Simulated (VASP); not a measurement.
Set up this calculation in VASP 6.6.1, as the native input.

* Task: single point
* Functional: r2SCAN
* Potentials or basis: VASP PAW PBE potentials, release 64 (Nb_sv)
* Cutoff: 520 eV
* k mesh: 12 × 12 × 1
* Occupations: gaussian, width 0.1 eV
* Spin: no spin polarisation
* Dipole correction: yes
* Further INCAR settings: ALGO = Normal; EDIFF = 1e-07; NBANDS = 48

System: Nb, a slab with vacuum.

```
Nb
1.0
     2.97893    0.00000    0.00000
     0.00000    2.97893    0.00000
     0.00000    0.00000   25.53211
Nb
6
Direct
  0.50000 0.50000 0.29158
  0.00000 0.00000 0.37166
  0.50000 0.50000 0.45865
  0.00000 0.00000 0.54135
  0.50000 0.50000 0.62834
  0.00000 0.00000 0.70842
```

These files were run (other wordings do the same):

POSCAR

```
Nb
1.0
    2.9789315578      0.0000000000      0.0000000000
    0.0000000000      2.9789315578      0.0000000000
    0.0000000000      0.0000000000     25.5321135262
Nb
6
Direct
    0.5000000000      0.5000000000      0.2915814282
    0.0000000000      0.0000000000      0.3716608922
    0.5000000000      0.5000000000      0.4586541366
    0.0000000000      0.0000000000      0.5413458635
    0.5000000000      0.5000000000      0.6283391075
    0.0000000000      0.0000000000      0.7084185719
```

INCAR.step1

```
SYSTEM = Nb
ALGO = Normal
DIPOL = 0.5 0.5 0.500
EDIFF = 1E-4
ENCUT = 520
GGA = PE
IDIPOL = 3
ISMEAR = 0
LASPH = .TRUE.
LCHARG = .FALSE.
LDIPOL = .TRUE.
LREAL = .FALSE.
LWAVE = .TRUE.
NBANDS = 48
NELM = 60
PREC = Accurate
SIGMA = 0.1
```

INCAR.step2

```
SYSTEM = Nb
ALGO = Normal
DIPOL = 0.5 0.5 0.500
EDIFF = 1E-7
ENCUT = 520
IDIPOL = 3
ISIF = 2
ISMEAR = 0
ISTART = 1
LASPH = .TRUE.
LCHARG = .FALSE.
LDIPOL = .TRUE.
LMIXTAU = .TRUE.
LREAL = .FALSE.
LWAVE = .FALSE.
METAGGA = R2SCAN
NBANDS = 48
NELM = 60
PREC = Accurate
SIGMA = 0.1
```

KPOINTS

```
k-points
0
G
  12 12 1
  0 0 0
```

Potentials or basis: VASP PAW PBE potentials, release 64 (Nb_sv).

The run is started by

```sh
$ cat potpaw_PBE.64/Nb_sv/POTCAR > POTCAR
$ cp INCAR.step1 INCAR
$ mpirun -np 1 vasp_std > vasp.out
$ cp INCAR.step2 INCAR
$ mpirun -np 1 vasp_std > vasp.out
```

It gave:

| Property | Result |
| --- | --- |
| Largest force | 0.013 eV/Å |
| Band gap on the k mesh | zero (bands 39 and 40 overlap by 1.58 eV) |

Caveat: the PAW data sets were made with another functional, which shifts forces and pressure a little.

It took 35 min on 1 thread of Intel Xeon 6975P-C (shared host), peak memory 0.5 GiB.
